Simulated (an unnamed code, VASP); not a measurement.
## C: VASP beside the unnamed code

File INCAR:

```
SYSTEM = C
ALGO = Normal ; EDIFF = 1E-6
ENCUT = 520 ; ISIF = 2
ISMEAR = 0 ; LASPH = .TRUE.
LCHARG = .TRUE. ; LELF = .TRUE.
LREAL = .FALSE. ; LVHAR = .TRUE.
LWAVE = .FALSE. ; NBANDS = 11
NELM = 100 ; PREC = Accurate
SIGMA = 0.05
```

The input KPOINTS:

```
k-points
0
G
  12 12 12
  0 0 0
```

POSCAR

```
C
1.0
    0.0000000000      1.6533088881      1.8207890785
    1.6533088881      0.0000000000      1.8207890785
    1.6533088881      1.6533088881      0.0000000000
C
2
Direct
    0.5000000000      0.5000000000      0.5000000000
    0.7500000000      0.7500000000      0.7500000000
```

Input for the unnamed code:

```yaml
crystal:
  lattice:
    - [0.0, 1.6533088881, 1.8207890785]
    - [1.6533088881, 0.0, 1.8207890785]
    - [1.6533088881, 1.6533088881, 0.0]
  atoms:
    - { symbol: C, position: [0.5, 0.5, 0.5] }
    - { symbol: C, position: [0.75, 0.75, 0.75] }
basis:
  ecutwfc: 520.0
kpoints:
  mp_grid: { grid: [12, 12, 12] }
hamiltonian:
  xc: lda
  pseudopotentials: { kind: paw, paw: { folder: soft_1 } }
scf:
  occupations: { method: gaussian, width: 0.05 }
output:
  forces: true
  stress: true
  eigenvalues: true
```

Alike in both runs: task single point; functional LDA; k mesh 12 × 12 × 12; occupations gaussian, width 0.05 eV; no spin polarisation.

|  | VASP | unnamed code |
| --- | --- | --- |
| version | VASP 6.6.1 | unnamed code |
| potentials or method | VASP PAW LDA potentials, release 64 (C), cutoff 520 eV | scalar-relativistic, plane waves, PAW |
| valence electrons in the cell | 8 | 8 |

```tsv
	VASP	unnamed code	unnamed code less VASP
gap on the k mesh at the Fermi level (eV)	3.14	3.15	+0.014
least direct gap on the mesh (eV)	5.01	5.00	-0.003
```

LDA's correlation is that of Perdew and Zunger in VASP and of Perdew and Wang (1992) in the unnamed code.

Time and hardware:

- unnamed code: 1.2 s of wall time on 1 thread of an Arm Neoverse V2, started by `dft run input.yaml --threads 1 --pin off --max-ram 2048MiB --backend cpu --events-out ev --progress --plain --runs-dir out`.

Each run was timed once on a shared host, so it is rough. A time includes anything else that the run computed. The unnamed code was a development build.
